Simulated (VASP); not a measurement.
Here is a VASP 6.6.1 calculation.

The input POSCAR:

```
MnO
1.0
    0.0000000000      2.2239077028      2.2239077028
    2.2239077028      0.0000000000      2.2239077028
    2.2239077028      2.2239077028      0.0000000000
Mn O
1 1
Direct
    0.0000000000      0.0000000000      0.0000000000
    0.5000000000      0.5000000000      0.5000000000
```

The input INCAR.step1:

```
PREC = Accurate
ENCUT = 520
EDIFF = 1E-5
ISMEAR = -1
SIGMA = 0.05
LREAL = F
LASPH = T
NELM = 200
ALGO = Normal
ISIF = 2
LWAVE = T
LCHARG = F
ISPIN = 2
MAGMOM = 4 0
LORBIT = 11
LMAXMIX = 4
NBANDS = 22
GGA = PE
GGA_COMPAT = F
```

Contents of INCAR.step2:

```
PREC = Accurate
ENCUT = 520
EDIFF = 1E-6
ISMEAR = -1
SIGMA = 0.05
LREAL = F
LASPH = T
NELM = 200
ALGO = Normal
ISIF = 2
LWAVE = F
LCHARG = F
ISPIN = 2
MAGMOM = 4 0
LORBIT = 11
LMAXMIX = 4
GGA = PE
LHFCALC = T
AEXX = 1.0
ALDAC = 0.0
AGGAC = 0.0
PRECFOCK = Normal
NBANDS = 22
ISTART = 1
GGA_COMPAT = F
```

File KPOINTS:

```
Automatic mesh
0
Gamma
  5 5 5
```

Potentials or basis: VASP PAW PBE potentials, release 64 (Mn_sv, O).

Run with:

```bash
$ cat potpaw_PBE.64/Mn_sv/POTCAR potpaw_PBE.64/O/POTCAR > POTCAR
$ cp INCAR.step1 INCAR
$ mpirun -np 1 vasp_std > vasp.out
$ cp INCAR.step2 INCAR
$ mpirun -np 1 vasp_std > vasp.out
```

Predict the site moments.

Mn +4.58; O +0.14 μB.

What does it give for the net moment?

5.00 μB per cell.

Predict the band gap on the k mesh.

11.27 eV (least direct gap 12.73 eV).

Caveat: the k points lie up to 0.49 Å⁻¹ apart; an odd mesh through Γ misses points on the zone boundary, where band edges can lie; a cell with one magnetic atom can't hold antiferromagnetic order, which such compounds often take.

Timing: the HF single point behind this (2 atoms in its input) took 37 min of wall time on one MPI rank of Intel Xeon Platinum 8259CL (Skylake/Cascade Lake). The host was shared with other jobs, which can slow a run.
